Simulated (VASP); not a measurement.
# AgGeI4 (P1) in VASP: a series of runs, part 2 of 2

VASP 6.6.1.

### Step 3. Single point, PBE

File INCAR:

```
ALGO = Normal
EDIFF = 1E-6
ENCUT = 410
GGA = PE
GGA_COMPAT = F
ISIF = 2
ISMEAR = -1
LASPH = T
LCHARG = F
LREAL = F
LWAVE = F
NBANDS = 36
NELM = 120
PREC = Accurate
SIGMA = 0.1
```

File KPOINTS:

```
k-points
0
Gamma
  3 3 3
```

File POSCAR:

```
AgGeI4
1.0
    0.0000000000      6.1655800000      0.0000000000
    6.1655800000      0.0000000000      0.0000000000
    3.0827900000      3.0827900000     -5.7888540000
I Ge Ag
4 1 1
Direct
    0.6396832203      0.6225764761      0.2489205981
    0.3686793276      0.8849927969      0.7561151136
    0.1150857284      0.1227777865      0.2509926835
    0.8695689725      0.3629934354      0.7486153563
    0.7496302344      0.2498556795      0.5066351647
    0.5017739465      0.5025428928     -0.0025929139
```

Potentials or basis: VASP PAW PBE potentials, release 64 (I, Ge_d, Ag).

Started as:

```bash
cat potpaw_PBE.64/I/POTCAR potpaw_PBE.64/Ge_d/POTCAR potpaw_PBE.64/Ag/POTCAR > POTCAR
mpirun -np 1 vasp_std > vasp.out
```

OUTCAR:

```text
EDIFF = 1E-6
   ENCUT = 410
   GGA = PE
   ISIF = 2
   ISMEAR = -1
   LASPH = T
   LREAL = F
   NELM = 120
   PREC = Accurate

 ion  position               nearest neighbor table
   1  0.640  0.623  0.249-   5 2.58   6 2.66
   2  0.369  0.885  0.756-   5 2.60   6 2.65
   3  0.115  0.123  0.251-   5 2.61   6 2.67
   4  0.870  0.363  0.749-   5 2.50   6 2.64
   5  0.750  0.250  0.507-   4 2.50   1 2.58   2 2.60   3 2.61
   6  0.502  0.503  0.997-   4 2.64   2 2.65   1 2.66   3 2.67

  LATTYP: Found a body centered tetragonal cell.
 ALAT       =     6.1655800000
 C/A-ratio  =     1.8777970605

  Lattice vectors:

 A1 = (  -3.0827900000,   3.0827900000,   5.7888540000)
 A2 = (   3.0827900000,  -3.0827900000,   5.7888540000)
 A3 = (   3.0827900000,   3.0827900000,  -5.7888540000)

Analysis of symmetry for initial positions (statically):
=====================================================================
 Subroutine PRICEL returns:
 Original cell was already a primitive cell.

 Routine SETGRP: Setting up the symmetry group for a
 body centered tetragonal supercell.

 Subroutine GETGRP returns: Found  1 space group operations
 (whereof  1 operations were pure point group operations)
 out of a pool of 16 trial point group operations.

The static configuration has the point symmetry C_1 .

Analysis of symmetry for dynamics (positions and initial velocities):
=====================================================================
 Subroutine PRICEL returns:
 Original cell was already a primitive cell.

 Routine SETGRP: Setting up the symmetry group for a
 body centered tetragonal supercell.

 Subroutine GETGRP returns: Found  1 space group operations
 (whereof  1 operations were pure point group operations)
[... 115 lines left out ...]
   EFERMI_NEDOS =   21; number of points for ismear=-14 and -15
   IALGO  =     38    algorithm
   IMIX   =      4    mixing-type and parameters
     AMIX     =   0.40;   BMIX     =  1.00
     AMIX_MAG =   1.60;   BMIX_MAG =  1.00
  volume/ion in A,a.u.               =      36.68       247.51
  Fermi-wavevector in a.u.,A,eV,Ry     =   1.018560  1.924799 14.115562  1.037465
  Thomas-Fermi vector in A             =   2.152024
   LORBIT       =      0    0 simple, 1 ext, 2 COOP (PROOUT), +10 PAW based schemes
   GGA     = PE    functional components
   LHFCALC =     F    Hartree Fock is set to
   AEXX    =    0.0000 exact exchange contribution
   IVDW    =     0    specifies the selected vdW correction
   LEPSILON=     F    determine dielectric tensor
   LRPA    =     F    only Hartree local field effects (RPA)
 non-spin polarized calculation
  energy-cutoff  :      410.00
  volume of cell :      220.06
 maximum number of plane-waves:      4167
 NGX is ok and might be reduce to    42

 number of electron      53.0000005 magnetization

 Free energy of the ion-electron system (eV)
  ---------------------------------------------------
  ext. energy  EPLUGINS =         0.00000000
  ---------------------------------------------------
  free energy    TOTEN  =       -13.87976096 eV

  energy without entropy =      -13.76929995  energy(sigma->0) =      -13.82453045

 E-fermi :   4.0148     XC(G=0):  -8.2519

 val. band max:        3.9569868110   @ k =   0.3333   0.3333   0.3333
 cond. band min:       4.0807348690   @ k =   0.0000   0.3333  -0.3333
 fundamental gap:      0.1237480580
 Fermi energy:         4.0147792357

 k-point     1 :       0.0000    0.0000    0.0000
  band No.  band energies     occupation
      1     -21.6077      2.00000
      2     -21.5990      2.00000
      3     -21.5967      2.00000
      4     -21.5766      2.00000
      5     -21.5738      2.00000
      6     -10.4191      2.00000
[... 535 lines left out ...]
     35       9.4779      0.00000
     36       9.5744      0.00000

------------------------ aborting loop because EDIFF is reached ----------------------------------------

  FORCE on cell =-STRESS in cart. coord.  units (eV):
  Direction    XX          YY          ZZ          XY          YZ          ZX
  --------------------------------------------------------------------------------------
  -------------------------------------------------------------------------------------
  Total        8.9686768      8.9582576      8.1719765      0.3792120     -0.7287937     -0.5656680
  in kB       65.2977902     65.2219322     59.4972951      2.7609097     -5.3060916     -4.1184304
  external PRESSURE =      63.3390058 kB  Pullay stress =       0.0000000 kB

 VOLUME and BASIS-vectors are now :
 -----------------------------------------------------------------------------
  energy-cutoff  :      410.00
  volume of cell :      220.06
      direct lattice vectors                 reciprocal lattice vectors
     0.000000000  6.165580000  0.000000000     0.000000000  0.162190743  0.086372881
     6.165580000  0.000000000  0.000000000     0.162190743  0.000000000  0.086372881
     3.082790000  3.082790000 -5.788854000     0.000000000  0.000000000 -0.172745763

 POSITION                                       TOTAL-FORCE (eV/Angst)
 -----------------------------------------------------------------------------------
      4.60592      4.71139     -1.44096         1.237092     -0.090726      0.080815
      7.78744      4.60407     -4.37704         0.016364     -1.162335     -0.010611
      1.53075      1.48333     -1.45296        -1.058366      0.029589      0.013746
      4.54589      7.66922     -4.33362         0.400380      1.695357     -0.398237
      3.10235      6.18375     -2.93284        -0.606742     -0.379649      0.435056
      6.17326      6.16852     -5.77384         0.011273     -0.092236     -0.120769
 -----------------------------------------------------------------------------------
    total drift:                                0.000683      0.000647     -0.001517

  FREE ENERGIE OF THE ION-ELECTRON SYSTEM (eV)
  ---------------------------------------------------
  free  energy   TOTEN  =       -13.8797609555 eV

  energy  without entropy=      -13.7692999503  energy(sigma->0) =      -13.82453045
```

It took 1.7 min on 1 thread of Intel Xeon (Emerald Rapids), shared host; peak memory 0.31 GiB.

What came out:

```yaml
Free_energy: -13.8798 eV
Pressure: 6.3 GPa
Largest_force: 1.787 eV/Å
Band_gap_on_the_k_mesh: zero (an odd number of electrons rules out a gap without spin polarisation)
```

Forces on the atoms (eV/Å):
```
I    1.237 -0.091  0.081
I    0.016 -1.162 -0.011
I   -1.058  0.030  0.014
I    0.400  1.695 -0.398
Ge  -0.607 -0.380  0.435
Ag   0.011 -0.092 -0.121
```

Caveat: the k points lie up to 0.38 Å⁻¹ apart, too coarse for converged energies and pressures of a metal; spin-orbit coupling is left out, which moves the levels of the heavy elements; an odd number of electrons without spin polarisation forces a metal; a magnetic or distorted state may lie lower.

### Step 4. Single point, PBE

File INCAR:

```
SYSTEM = AgGeI4
  PREC = Accurate
  ENCUT = 410
  EDIFF = 1E-6
  ISMEAR = -1
  SIGMA = 0.1
  LREAL = .FALSE.
  LASPH = .TRUE.
  NELM = 120
  ALGO = Normal
  ISIF = 2
  LWAVE = .FALSE.
  LCHARG = .TRUE.
  GGA = PE
  LELF = .TRUE.
  LVHAR = .TRUE.
  NBANDS = 36
  GGA_COMPAT = .FALSE.
```

File KPOINTS:

```
Automatic mesh
0
G
  3 3 3
  0 0 0
```

File POSCAR:

```
AgGeI4
1.0
    0.0000000000      6.1655800000      0.0000000000
    6.1655800000      0.0000000000      0.0000000000
    3.0827900000      3.0827900000     -5.7888540000
I Ge Ag
4 1 1
Direct
    0.6409448487      0.6223380023      0.2489940151
    0.3650727414      0.8844636178      0.7586166450
    0.1149296043      0.1192596106      0.2527477805
    0.8688946103      0.3628444090      0.7478685764
    0.7492937087      0.2494487631      0.5081263062
    0.5017506381      0.5035728511     -0.0035155490
```

Potentials or basis: VASP PAW PBE potentials, release 64 (I, Ge_d, Ag).

Started as:

```bash
cat potpaw_PBE.64/I/POTCAR potpaw_PBE.64/Ge_d/POTCAR potpaw_PBE.64/Ag/POTCAR > POTCAR
mpirun -np 1 vasp_std > vasp.out
```

OUTCAR:

```text
SYSTEM = AgGeI4
   PREC = Accurate
   ENCUT = 410
   EDIFF = 1E-6
   ISMEAR = -1
   LREAL = .FALSE.
   LASPH = .TRUE.
   NELM = 120
   ISIF = 2
   GGA = PE

 ion  position               nearest neighbor table
   1  0.641  0.622  0.249-   5 2.58   6 2.66
   2  0.365  0.884  0.759-   5 2.61   6 2.64
   3  0.115  0.119  0.253-   5 2.62   6 2.69
   4  0.869  0.363  0.748-   5 2.48   6 2.64
   5  0.749  0.249  0.508-   4 2.48   1 2.58   2 2.61   3 2.62
[... 741 lines left out ...]
  -------------------------------------------------------------------------------------
  Total        8.8369971      8.8163948      8.0420733      0.3929052     -0.9808026     -0.6904076
  in kB       64.3390766     64.1890782     58.5515154      2.8606049     -7.1408799     -5.0266153
  external PRESSURE =      62.3598900 kB  Pullay stress =       0.0000000 kB

 VOLUME and BASIS-vectors are now :
 -----------------------------------------------------------------------------
  energy-cutoff  :      410.00
  volume of cell :      220.06
      direct lattice vectors                 reciprocal lattice vectors
     0.000000000  6.165580000  0.000000000     0.000000000  0.162190743  0.086372881
     6.165580000  0.000000000  0.000000000     0.162190743  0.000000000  0.086372881
     3.082790000  3.082790000 -5.788854000     0.000000000  0.000000000 -0.172745763

 POSITION                                       TOTAL-FORCE (eV/Angst)
 -----------------------------------------------------------------------------------
      4.60467      4.71939     -1.44139         1.204558     -0.118711      0.099830
      7.79189      4.58954     -4.39152         0.058269     -1.109666      0.024405
      1.51447      1.48778     -1.46312        -0.955422      0.040865      0.014347
      4.54267      7.66276     -4.32930         0.493721      1.775784     -0.490089
      3.10444      6.18628     -2.94147        -0.790327     -0.476870      0.525507
      6.17677      6.16554     -5.76850        -0.010799     -0.111403     -0.174000
 -----------------------------------------------------------------------------------
    total drift:                                0.001127      0.001002     -0.001709

  FREE ENERGIE OF THE ION-ELECTRON SYSTEM (eV)
  ---------------------------------------------------
  free  energy   TOTEN  =       -13.8885963652 eV

  energy  without entropy=      -13.7782391434  energy(sigma->0) =      -13.83341775
```

stdout:

```text
POSCAR found type information on POSCAR I GeAg
 POSCAR found :  3 types and       6 ions
 scaLAPACK will be used
 LDA part: xc-table for (Slater+PW92), standard interpolation
 POSCAR, INCAR and KPOINTS ok, starting setup
 FFT: planning ... GRIDC
 FFT: planning ... GRID_SOFT
 FFT: planning ... GRID
 WAVECAR not read
 entering main loop
```

Wall time 96 s (1 thread of Intel Xeon (Emerald Rapids), shared host); peak memory 0.31 GiB.

Results:

| Quantity | Value |
| --- | --- |
| Free energy | -13.8886 eV |
| Pressure | 6.2 GPa |
| Largest force | 1.907 eV/Å |
| Band gap on the k mesh | zero (an odd number of electrons rules out a gap without spin polarisation) |

Forces in eV/Å, atoms in the order of the input:
```
I    1.205 -0.119  0.100
I    0.058 -1.110  0.024
I   -0.955  0.041  0.014
I    0.494  1.776 -0.490
Ge  -0.790 -0.477  0.526
Ag  -0.011 -0.111 -0.174
```

Stress tensor (GPa, compression positive):
```
 6.43  0.29 -0.50
 0.29  6.42 -0.71
-0.50 -0.71  5.86
```

Caveat: the k points lie up to 0.38 Å⁻¹ apart, too coarse for converged energies and pressures of a metal; spin-orbit coupling is left out, which moves the levels of the heavy elements; an odd number of electrons without spin polarisation forces a metal; a magnetic or distorted state may lie lower.

### Step 5. Overview

```csv
cell,gap on the mesh (eV),pressure (GPa),largest force (eV/Å)
"as given, atomic positions A",none,6.3,1.53
"as given, atomic positions B",none,6.3,1.79
"as given, atomic positions C",none,6.2,1.91
```

Alike in all rows: task single point; level PBE; potentials or basis VASP PAW PBE potentials, release 64 (I, Ge_d, Ag); no spin polarisation; k mesh 3 × 3 × 3; cutoff (eV) 410; smearing fermi-dirac 0.1 eV.

Caveats: all runs use coarse meshes; spin-orbit coupling is left out, which moves the levels of the heavy elements; an odd number of electrons without spin polarisation forces a metal; a magnetic or distorted state may lie lower.

Total energies depend on the potentials used, so only differences within one code and one set of settings carry meaning.

The gap in the log of VASP goes by the Fermi energy; the results here count the filled bands.